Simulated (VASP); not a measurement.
Crystal: MgPb2N2.

```
CELL_PARAMETERS angstrom
3.39174 0.00000 0.00000
-1.69587 2.93734 0.00000
0.00000 0.00000 9.23496
ATOMIC_POSITIONS crystal
Mg 0.00000 0.00000 0.00000
Pb 0.66667 0.33333 0.28655
Pb 0.33333 0.66667 0.71345
N 0.66667 0.33333 0.86182
N 0.33333 0.66667 0.13818
```

Base run:

| Quantity | Value |
| --- | --- |
| Program | VASP 6.6.1 |
| Functional | PBE |
| Potentials or basis | VASP PAW PBE potentials, release 64 (Mg, Pb_d, N) |
| Cutoff | 600 eV |
| k mesh | 6 × 6 × 2 |
| Occupations | fermi-dirac, width 0.1 eV |
| Spin | no spin polarisation |

Its results: band gap on the k mesh 0.62 eV; pressure -0.3 GPa; largest force 0.032 eV/Å.

Question: The run is repeated on the same cell with these changes: k mesh from 6 × 6 × 2 to 3 × 3 × 1. What comes out?

Answer: Band gap on the k mesh 0.54 eV; pressure 0.2 GPa; largest force 0.111 eV/Å.

Caveats: some runs use coarse meshes; spin-orbit coupling is left out, which moves the levels of the heavy elements.

A k mesh can miss the band edges.

Of two timed runs behind this (PBE single point; inputs of 5 atoms), the shorter needed 22 s of wall time and the longer 44 s, on one MPI rank of Intel Xeon 8481C. Launch command: `mpirun -np 1 vasp_std > vasp.out`. The hosts were shared with other jobs.
